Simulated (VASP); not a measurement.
# Sb (P6_3/mmc) in VASP: single point with PBE

Aim: the single point of Sb with PBE.

Everything below comes from runs of VASP 6.6.1. Logs are shortened: lines on timing, memory, paths and dates and some standing lists are left out, and cuts for length are marked.

### Step 1. The cell of the first run

Symmetry: P6_3/mmc, No. 194, hexagonal system. Conventional cell: a = 4.322 Å, b = 4.322 Å, c = 22.382 Å, α = 90.00°, β = 90.00°, γ = 120.00°. Within 4.1 Å of Sb (site symmetry 3m) lie 6 Sb at 3.09 to 3.10 Å. Sb (site symmetry -6m2) has 18 Sb at 3.16 to 4.51 Å within 4.6 Å. Within 4.1 Å of Sb (site symmetry 3m) lie 7 Sb at 3.09 to 3.86 Å. Within 4.1 Å of Sb (site symmetry -3m) lie 6 Sb at 3.10 Å.

The cell was generated, and may not be a known phase.

### Step 2. Single point, PBE

File INCAR:

```
PREC = Accurate
ENCUT = 520
EDIFF = 1E-6
ISMEAR = 0
SIGMA = 0.1
LREAL = False
LASPH = True
NELM = 80
ALGO = Normal
ISIF = 2
LWAVE = False
LCHARG = False
GGA = PE
NBANDS = 42
```

File KPOINTS:

```
Automatic mesh
0
Gamma
  12 12 2
```

File POSCAR:

```
Sb
1.0
    4.3218760532      0.0000000000      0.0000000000
   -2.1609380266      3.7428544541      0.0000000000
    0.0000000000      0.0000000000     22.3823917914
Sb
12
Direct
    0.6666666667      0.3333333333      0.9177838398
    0.3333333333      0.6666666667      0.4177838398
    0.3333333333      0.6666666667      0.0822161602
    0.6666666667      0.3333333333      0.5822161602
    0.0000000000      0.0000000000      0.2500000000
    0.0000000000      0.0000000000      0.7500000000
    0.6666666667      0.3333333333      0.3362676625
    0.3333333333      0.6666666667      0.8362676625
    0.3333333333      0.6666666667      0.6637323375
    0.6666666667      0.3333333333      0.1637323375
    0.0000000000      0.0000000000      0.0000000000
    0.0000000000      0.0000000000      0.5000000000
```

Potentials or basis: VASP PAW PBE potentials, release 64 (Sb).

Started as:

```bash
$ cat potpaw_PBE.64/Sb/POTCAR > POTCAR
$ mpirun -np 1 vasp_std > vasp.out
```

OUTCAR:

```text
PREC = Accurate
   ENCUT = 520
   EDIFF = 1E-6
   ISMEAR = 0
   LREAL = False
   LASPH = True
   NELM = 80
   ISIF = 2
   GGA = PE

 ion  position               nearest neighbor table
   1  0.667  0.333  0.918-   8 3.09   8 3.09   8 3.09  11 3.10  11 3.10  11 3.10
   2  0.333  0.667  0.418-   7 3.09   7 3.09   7 3.09  12 3.10  12 3.10  12 3.10
   3  0.333  0.667  0.082-  10 3.09  10 3.09  10 3.09  11 3.10  11 3.10  11 3.10
   4  0.667  0.333  0.582-   9 3.09   9 3.09   9 3.09  12 3.10  12 3.10  12 3.10
   5  0.000  0.000  0.250-   7 3.16  10 3.16   7 3.16  10 3.16   7 3.16  10 3.16
   6  0.000  0.000  0.750-   8 3.16   9 3.16   8 3.16   9 3.16   8 3.16   9 3.16
   7  0.667  0.333  0.336-   2 3.09   2 3.09   2 3.09   5 3.16   5 3.16   5 3.16
   8  0.333  0.667  0.836-   1 3.09   1 3.09   1 3.09   6 3.16   6 3.16   6 3.16
   9  0.333  0.667  0.664-   4 3.09   4 3.09   4 3.09   6 3.16   6 3.16   6 3.16
  10  0.667  0.333  0.164-   3 3.09   3 3.09   3 3.09   5 3.16   5 3.16   5 3.16
  11  0.000  0.000  0.000-   1 3.10   3 3.10   1 3.10   3 3.10   1 3.10   3 3.10
  12  0.000  0.000  0.500-   2 3.10   4 3.10   4 3.10   2 3.10   4 3.10   2 3.10

  LATTYP: Found a hexagonal cell.
 ALAT       =     4.3218760532
 C/A-ratio  =     5.1788601792

  Lattice vectors:

 A1 = (   4.3218760532,   0.0000000000,   0.0000000000)
 A2 = (  -2.1609380266,   3.7428544541,   0.0000000000)
 A3 = (   0.0000000000,   0.0000000000,  22.3823917914)

Analysis of symmetry for initial positions (statically):
=====================================================================
 Subroutine PRICEL returns:
 Original cell was already a primitive cell.

 Routine SETGRP: Setting up the symmetry group for a
 hexagonal supercell.

 Subroutine GETGRP returns: Found 24 space group operations
 (whereof 12 operations were pure point group operations)
 out of a pool of 24 trial point group operations.

The static configuration has the point symmetry D_3d.
 The point group associated with its full space group is D_6h.

Analysis of symmetry for dynamics (positions and initial velocities):
=====================================================================
 Subroutine PRICEL returns:
 Original cell was already a primitive cell.

 Routine SETGRP: Setting up the symmetry group for a
 hexagonal supercell.

 Subroutine GETGRP returns: Found 24 space group operations
 (whereof 12 operations were pure point group operations)
 out of a pool of 24 trial point group operations.

The dynamic configuration has the point symmetry D_3d.
 The point group associated with its full space group is D_6h.

 Subroutine INISYM returns: Found 24 space group operations
 (whereof 12 operations are pure point group operations),
 and found     1 'primitive' translations

----------------------------------------------------------------------------------------

                                     Primitive cell

  volume of cell :     362.0610

  direct lattice vectors                    reciprocal lattice vectors
     4.321876053  0.000000000  0.000000000     0.231380999  0.133587882  0.000000000
    -2.160938027  3.742854454  0.000000000     0.000000000  0.267175764  0.000000000
     0.000000000  0.000000000 22.382391791     0.000000000  0.000000000  0.044677978

  length of vectors
     4.321876053  4.321876053 22.382391791     0.267175764  0.267175764  0.044677978

  position of ions in fractional coordinates (direct lattice)
     0.666666667  0.333333333  0.917783840
     0.333333333  0.666666667  0.417783840
     0.333333333  0.666666667  0.082216160
     0.666666667  0.333333333  0.582216160
     0.000000000  0.000000000  0.250000000
     0.000000000  0.000000000  0.750000000
     0.666666667  0.333333333  0.336267662
     0.333333333  0.666666667  0.836267662
     0.333333333  0.666666667  0.663732338
     0.666666667  0.333333333  0.163732338
     0.000000000  0.000000000  0.000000000
     0.000000000  0.000000000  0.500000000

  ion indices of the primitive-cell ions
   primitive index   ion index
                 1           1
                 2           2
                 3           3
                 4           4
                 5           5
                 6           6
                 7           7
                 8           8
                 9           9
                10          10
                11          11
                12          12

----------------------------------------------------------------------------------------

 KPOINTS: Automatic mesh

Automatic generation of k-mesh.
 Grid dimensions read from file:
 generate k-points for:   12   12    2

 Generating k-lattice:

  Cartesian coordinates                     Fractional coordinates (reciprocal lattice)
     0.019281750  0.011132324  0.000000000     0.083333333  0.000000000  0.000000000
     0.000000000  0.022264647  0.000000000     0.000000000  0.083333333  0.000000000
     0.000000000  0.000000000  0.022338989     0.000000000  0.000000000  0.500000000

  Length of vectors
     0.022264647  0.022264647  0.022338989

  Shift w.r.t. Gamma in fractional coordinates (k-lattice)
     0.000000000  0.000000000  0.000000000

 Subroutine IBZKPT returns following result:
 ===========================================

 Found     38 irreducible k-points:

 Following reciprocal coordinates:
            Coordinates               Weight
  0.000000  0.000000  0.000000      1.000000
  0.083333  0.000000  0.000000      6.000000
  0.166667  0.000000  0.000000      6.000000
  0.250000  0.000000  0.000000      6.000000
  0.333333  0.000000  0.000000      6.000000
  0.416667  0.000000  0.000000      6.000000
[... 16 lines left out ...]
  0.250000  0.000000  0.500000      6.000000
  0.333333  0.000000  0.500000      6.000000
 [... further k-points ...]
   k-points           NKPTS =     38   k-points in BZ     NKDIM =     38   number of bands    NBANDS=     42
   number of dos      NEDOS =    301   number of ions     NIONS =     12
   total plane-waves  NPLWV = 172032
   dimension x,y,z NGX =    32 NGY =   32 NGZ =  168
   dimension x,y,z NGXF=    64 NGYF=   64 NGZF=  336
   ions per type =              12
   NGX,Y,Z   is equivalent  to a cutoff of  12.31, 12.31, 12.48 a.u.
   NGXF,Y,Z  is equivalent  to a cutoff of  24.62, 24.62, 24.96 a.u.
 SYSTEM =  unknown system
   PREC   = accura    normal or accurate (medium, high low for compatibility)
   ISTART =      0    job   : 0-new  1-cont  2-samecut
   ICHARG =      2    charge: 1-file 2-atom 10-const
   ISPIN  =      1    spin polarized calculation?
   LNONCOLLINEAR =      F non collinear calculations
   LSORBIT =      F    spin-orbit coupling
   LASPH  =      T    aspherical Exc in radial PAW
   ENCUT  =  520.0 eV  38.22 Ry    6.18 a.u.   8.04  8.04 41.62*2*pi/ulx,y,z
   NELM   =     80;   NELMIN=  2; NELMDL= -5     # of ELM steps
   EDIFF  = 0.1E-05   stopping-criterion for ELM
   LREAL  =      F    real-space projection
   EDIFFG = 0.1E-04   stopping-criterion for IOM
   NSW    =      0    number of steps for IOM
   IBRION =     -1    ionic relax: 0-MD 1-quasi-New 2-CG
   NFREE  =      0    steps in history (QN), initial steepest desc. (CG)
   ISIF   =      2    stress and relaxation
   ISYM   =      2    0-nonsym 1-usesym 2-fastsym
   POTIM  = 0.5000    time-step for ionic-motion
   TEBEG  =    0.0;   TEEND  =   0.0 temperature during run
   PSTRESS=    0.0 pullay stress
   NELECT =      60.0000    total number of electrons
   NUPDOWN=      -1.0000    fix difference up-down
   EMIN   =  10.00;   EMAX   =-10.00  energy-range for DOS
   EFERMI =   0.00;   METHOD = LEGACY
   ISMEAR =     0;   SIGMA  =   0.10  broadening in eV -4-tet -1-fermi 0-gaus
   EFERMI_NEDOS =   21; number of points for ismear=-14 and -15
   IALGO  =     38    algorithm
   IMIX   =      4    mixing-type and parameters
     AMIX     =   0.40;   BMIX     =  1.00
     AMIX_MAG =   1.60;   BMIX_MAG =  1.00
  volume/ion in A,a.u.               =      30.17       203.61
  Fermi-wavevector in a.u.,A,eV,Ry     =   0.899217  1.699274 11.001559  0.808592
  Thomas-Fermi vector in A             =   2.022024
   LORBIT       =      0    0 simple, 1 ext, 2 COOP (PROOUT), +10 PAW based schemes
   GGA     = PE    functional components
   LHFCALC =     F    Hartree Fock is set to
   AEXX    =    0.0000 exact exchange contribution
   IVDW    =     0    specifies the selected vdW correction
   LEPSILON=     F    determine dielectric tensor
   LRPA    =     F    only Hartree local field effects (RPA)
 non-spin polarized calculation
 Gauss-broadening in eV      SIGMA  =   0.10
  energy-cutoff  :      520.00
  volume of cell :      362.06
 maximum number of plane-waves:      9782
   NGX = 17   NGY = 17   NGZ = 83

 number of electron      60.0000002 magnetization

 Free energy of the ion-electron system (eV)
  ---------------------------------------------------
  ext. energy  EPLUGINS =         0.00000000
  ---------------------------------------------------
  free energy    TOTEN  =       -48.80649810 eV

  energy without entropy =      -48.78074819  energy(sigma->0) =      -48.79362315

 E-fermi :   6.9800     XC(G=0):  -9.5726

 val. band max:        6.9686968350   @ k =   0.3333   0.2500   0.0000
 cond. band min:       6.9822467870   @ k =   0.3333   0.3333   0.0000
 fundamental gap:      0.0135499520
 Fermi energy:         6.9800109661

 k-point     1 :       0.0000    0.0000    0.0000
  band No.  band energies     occupation
      1      -5.3257      2.00000
      2      -5.0987      2.00000
      3      -4.9770      2.00000
      4      -4.2372      2.00000
      5      -4.1448      2.00000
      6      -2.8344      2.00000
[... 34 lines left out ...]
     41       8.9116      0.00000
     42       9.4140      0.00000

 k-point     2 :       0.0833    0.0000    0.0000
  band No.  band energies     occupation
      1      -5.2574      2.00000
      2      -5.0307      2.00000
      3      -4.9107      2.00000
      4      -4.1734      2.00000
      5      -4.0829      2.00000
      6      -2.7832      2.00000
[... 34 lines left out ...]
     41       9.2604      0.00000
     42       9.5235      0.00000

 k-point     3 :       0.1667    0.0000    0.0000
  band No.  band energies     occupation
      1      -5.0536      2.00000
      2      -4.8280      2.00000
      3      -4.7136      2.00000
      4      -3.9846      2.00000
      5      -3.9004      2.00000
      6      -2.6376      2.00000
[... 34 lines left out ...]
     41       9.6624      0.00000
     42       9.8180      0.00000

 k-point     4 :       0.2500    0.0000    0.0000
  band No.  band energies     occupation
      1      -4.7177      2.00000
      2      -4.4947      2.00000
      3      -4.3913      2.00000
      4      -3.6804      2.00000
      5      -3.6096      2.00000
      6      -2.4295      2.00000
[... 844 lines left out ...]
     41       9.8827      0.00000
     42       9.8848      0.00000

 k-point    23 :       0.2500    0.0000    0.5000
  band No.  band energies     occupation
      1      -4.6513      2.00000
      2      -4.6513      2.00000
      3      -4.1036      2.00000
      4      -4.1036      2.00000
      5      -3.0720      2.00000
      6      -3.0720      2.00000
[... 34 lines left out ...]
     41      10.1159      0.00000
     42      10.1262      0.00000

 k-point    24 :       0.3333    0.0000    0.5000
  band No.  band energies     occupation
      1      -4.1949      2.00000
      2      -4.1949      2.00000
      3      -3.6838      2.00000
      4      -3.6838      2.00000
      5      -2.7616      2.00000
      6      -2.7616      2.00000
[... 34 lines left out ...]
     41      10.0471      0.00000
     42      10.0471      0.00000

 [... further k-points ...]

------------------------ aborting loop because EDIFF is reached ----------------------------------------

  FORCE on cell =-STRESS in cart. coord.  units (eV):
  Direction    XX          YY          ZZ          XY          YZ          ZX
  --------------------------------------------------------------------------------------
  -------------------------------------------------------------------------------------
  Total       -0.0156101     -0.0156101     -0.0689097      0.0000000      0.0000000      0.0000000
  in kB       -0.0690773     -0.0690773     -0.3049362      0.0000000      0.0000000      0.0000000
  external PRESSURE =      -0.1476969 kB  Pullay stress =       0.0000000 kB

 VOLUME and BASIS-vectors are now :
 -----------------------------------------------------------------------------
  energy-cutoff  :      520.00
  volume of cell :      362.06
      direct lattice vectors                 reciprocal lattice vectors
     4.321876053  0.000000000  0.000000000     0.231380999  0.133587882  0.000000000
    -2.160938027  3.742854454  0.000000000     0.000000000  0.267175764  0.000000000
     0.000000000  0.000000000 22.382391791     0.000000000  0.000000000  0.044677978

 POSITION                                       TOTAL-FORCE (eV/Angst)
 -----------------------------------------------------------------------------------
      2.16094      1.24762     20.54220        -0.000000     -0.000000     -0.001860
     -0.00000      2.49524      9.35100         0.000000      0.000000     -0.001860
     -0.00000      2.49524      1.84019         0.000000      0.000000      0.001860
      2.16094      1.24762     13.03139        -0.000000     -0.000000      0.001860
      0.00000      0.00000      5.59560        -0.000000     -0.000000     -0.000000
      0.00000      0.00000     16.78679         0.000000     -0.000000     -0.000000
      2.16094      1.24762      7.52647         0.000000     -0.000000     -0.008904
     -0.00000      2.49524     18.71767        -0.000000      0.000000     -0.008904
     -0.00000      2.49524     14.85592        -0.000000      0.000000      0.008904
      2.16094      1.24762      3.66472         0.000000     -0.000000      0.008904
      0.00000      0.00000      0.00000         0.000000     -0.000000     -0.000000
      0.00000      0.00000     11.19120         0.000000     -0.000000     -0.000000
 -----------------------------------------------------------------------------------
    total drift:                                0.000000     -0.000000     -0.000000

  FREE ENERGIE OF THE ION-ELECTRON SYSTEM (eV)
  ---------------------------------------------------
  free  energy   TOTEN  =       -48.8064980990 eV

  energy  without entropy=      -48.7807481933  energy(sigma->0) =      -48.79362315
```

It took 4.8 min on 1 thread of Intel Xeon 6975P-C (Granite Rapids), shared host; peak memory 0.66 GiB.

Results:

| Item | Value |
| --- | --- |
| Free energy | -48.8065 eV |
| Pressure | 0.0 GPa |
| Largest force | 0.009 eV/Å |
| Band gap on the k mesh | zero (bands 30 and 31 overlap by 0.61 eV) |

Forces on the atoms (eV/Å):
```
Sb   0.000  0.000 -0.002
Sb   0.000  0.000 -0.002
Sb   0.000  0.000  0.002
Sb   0.000  0.000  0.002
Sb   0.000  0.000  0.000
Sb   0.000  0.000  0.000
Sb   0.000  0.000 -0.009
Sb   0.000  0.000 -0.009
Sb   0.000  0.000  0.009
Sb   0.000  0.000  0.009
Sb   0.000  0.000  0.000
Sb   0.000  0.000  0.000
```

Caveat: spin-orbit coupling is left out, which moves the levels of the heavy elements.
